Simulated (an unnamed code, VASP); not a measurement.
One calculation of Ta, two programs

```
CELL_PARAMETERS angstrom
6.56989 0.00000 0.00000
0.00000 6.56989 0.00000
0.00000 0.00000 24.49392
ATOMIC_POSITIONS crystal
Ta 0.25000 0.75000 0.32661
Ta 0.25000 0.25000 0.32661
Ta 0.75000 0.75000 0.32661
Ta 0.75000 0.25000 0.32661
Ta 0.50000 0.50000 0.39367
Ta 0.50000 0.00000 0.39367
Ta 0.00000 0.50000 0.39367
Ta 0.00000 0.00000 0.39367
Ta 0.75191 0.24879 0.46016
Ta 0.74579 0.75057 0.46157
Ta 0.24835 0.24877 0.46000
Ta 0.25475 0.75051 0.46142
Ta 0.00148 0.99160 0.52177
Ta 0.00111 0.50784 0.52264
Ta 0.50088 0.01707 0.52772
Ta 0.49923 0.47322 0.52359
```

Alike in both runs: task single point; functional PBE; dispersion D3(BJ); k mesh 3 × 3 × 1; occupations gaussian, width 0.1 eV; no spin polarisation.

|  | VASP | unnamed code |
| --- | --- | --- |
| version | VASP 6.6.1 | unnamed code |
| potentials or method | VASP PAW PBE potentials, release 64 (Ta_pv) | scalar-relativistic, plane waves, PAW |
| plane-wave cutoff (eV) | 400 | 420 |
| valence electrons in the cell | 176 | 208 |

The unnamed code gave:

- gap on the k mesh at the Fermi level (eV): none
- rms of the force components (eV/Å): 0.288
- work function, face that differs most (eV): 3.87

**Question.** What did VASP give for the same quantities?

**Answer.** gap on the k mesh at the Fermi level (eV): none; rms of the force components (eV/Å): 0.290; work function, face that differs most (eV): 3.87.

Atom by atom the forces differ by 0.005 eV/Å (rms over components). A gap of «none» marks a metal or a gap that the smearing closes. VASP's potentials hold 176 valence electrons a cell and the unnamed code's 208, so a difference there can come from the potentials and not from the codes.

Spin-orbit coupling is off throughout.

Time and hardware:

|  | VASP | unnamed code |
| --- | --- | --- |
| wall time | not given | 17 s |
| run on | 1 core | 4 threads |
| processor | virtual AMD Turin | Arm Neoverse V2 |
| launch command | `mpirun -np 1 vasp_std > vasp.out` | `dft run input.yaml --threads 4 --pin off --max-ram 10240MiB --backend cpu --events-out ev --progress --plain --runs-dir out` |

Each time is that of a single run on a host shared with other jobs, which can slow it. A run may also have computed things that aren't shown. The unnamed code was a development build.
